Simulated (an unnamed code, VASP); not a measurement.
# Two plane-wave programs on Mo6CO

Contents of INCAR:

```
  ALGO = Normal
  DIPOL = 0.5 0.5 0.338
  EDIFF = 1E-7
  ENCUT = 520
  GGA = PE
  IDIPOL = 3
  ISIF = 2
  ISMEAR = 0
  LASPH = T
  LCHARG = F
  LDIPOL = T
  LREAL = F
  LWAVE = F
  NBANDS = 57
  NELM = 100
  PREC = Accurate
  SIGMA = 0.1
```

Contents of KPOINTS:

```
k-points
0
Gamma
  6 6 1
```

The input POSCAR:

```
Mo6CO
1.0
    4.4695765303      0.0000000000      0.0000000000
   -2.2347882651      3.8707668194      0.0000000000
    0.0000000000      0.0000000000     22.2595667262
Mo C O
6 1 1
Direct
    0.6666666667      0.3333333333      0.1796980170
    0.3333333333      0.6666666667      0.2206848206
    0.0000000000      0.0000000000      0.2616716241
    0.6666666667      0.3333333333      0.2990464568
    0.3333333333      0.6666666667      0.3355219825
    0.0000000000      0.0000000000      0.3710569405
    0.1666666667      0.3333333333      0.4910053668
    0.2054483999      0.4108967998      0.5413421040
```

Input for the unnamed code:

```yaml
crystal:
  lattice:
    - [4.4695765303, 0.0, 0.0]
    - [-2.2347882651, 3.8707668194, 0.0]
    - [0.0, 0.0, 22.2595667262]
  atoms:
    - { symbol: Mo, position: [0.6666666667, 0.3333333333, 0.179698017] }
    - { symbol: Mo, position: [0.3333333333, 0.6666666667, 0.2206848206] }
    - { symbol: Mo, position: [0.0, 0.0, 0.2616716241] }
    - { symbol: Mo, position: [0.6666666667, 0.3333333333, 0.2990464568] }
    - { symbol: Mo, position: [0.3333333333, 0.6666666667, 0.3355219825] }
    - { symbol: Mo, position: [0.0, 0.0, 0.3710569405] }
    - { symbol: C, position: [0.1666666667, 0.3333333333, 0.4910053668] }
    - { symbol: O, position: [0.2054483999, 0.4108967998, 0.541342104] }
basis:
  ecutwfc: 420
kpoints:
  mp_grid: { grid: [6, 6, 1] }
hamiltonian:
  xc: pbe
  pseudopotentials: { kind: paw, paw: { folder: soft_1 } }
scf:
  occupations: { method: gaussian, width: 0.1 }
output:
  forces: true
  eigenvalues: true
efield:
  axis: 3
  dipole_correction: true
  ramp_width: 0.04
```

Alike in both runs: task single point; functional PBE; k mesh 6 × 6 × 1; occupations gaussian, width 0.1 eV; no spin polarisation.

|  | VASP | unnamed code |
| --- | --- | --- |
| version | VASP 6.6.1 | unnamed code |
| potentials or method | VASP PAW PBE potentials, release 64 (Mo_sv, C, O) | scalar-relativistic, plane waves, PAW |
| plane-wave cutoff (eV) | 520 | 420 |
| valence electrons in the cell | 94 | 94 |

VASP gave:

| Item | Value |
| --- | --- |
| gap on the k mesh at the Fermi level (eV) | none |
| rms of the force components (eV/Å) | 0.584 |

Estimate the unnamed code's values.

gap on the k mesh at the Fermi level (eV): none; rms of the force components (eV/Å): 0.698.

Atom by atom the forces differ by 0.224 eV/Å (rms over components). A gap of «none» marks a metal or a gap that the smearing closes. With one functional, cell and mesh, what is left measures potentials, basis and numerics.

Noted on VASP's run: the standard files for N, O and F lose accuracy on very short bonds.

Cost of the runs:

- unnamed code: 31 s of wall time on 2 threads of an Arm Neoverse N1, started by `dft run input.yaml --threads 2 --pin off --max-ram 6144MiB --backend cpu --events-out ev --progress --plain --runs-dir out`.

Each time is that of a single run on a host shared with other jobs, which can slow it. A time includes anything else that the run computed. The unnamed code was a development build.
